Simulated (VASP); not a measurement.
TePtSe, 3 atoms in the cell. The cell holds a slab with vacuum, 3 atoms: a = 3.850 Å, b = 3.850 Å, c = 30.376 Å, α = 90.00°, β = 90.00°, γ = 120.00°. 

| Item | Value |
| --- | --- |
| Program | VASP 6.6.1 |
| Task | single point |
| Functional | r2SCAN |
| Potentials or basis | VASP PAW PBE potentials, release 64 (Pt, Se, Te) |
| Cutoff | 440 eV |
| k mesh | 9 × 9 × 1 |
| Occupations | fermi-dirac, width 0.02 eV |
| Spin | no spin polarisation |
| Dipole correction | yes |
| Further INCAR settings | ALGO = Normal; EDIFF = 1e-06; NBANDS = 18 |

Potentials or basis: VASP PAW PBE potentials, release 64 (Pt, Se, Te).

Command:

```sh
$ cat potpaw_PBE.64/Pt/POTCAR potpaw_PBE.64/Se/POTCAR potpaw_PBE.64/Te/POTCAR > POTCAR
$ cp INCAR.step1 INCAR
$ mpirun -np 1 vasp_std > vasp.out
$ cp INCAR.step2 INCAR
$ mpirun -np 1 vasp_std > vasp.out
```

Hardware: 1 thread of Intel Xeon 8259CL (shared host).

Problem. Estimate the wall time of this run.

Solution. It took 12 min on 1 thread of Intel Xeon 8259CL (shared host), peak memory 0.46 GiB. Counts: k points 12.
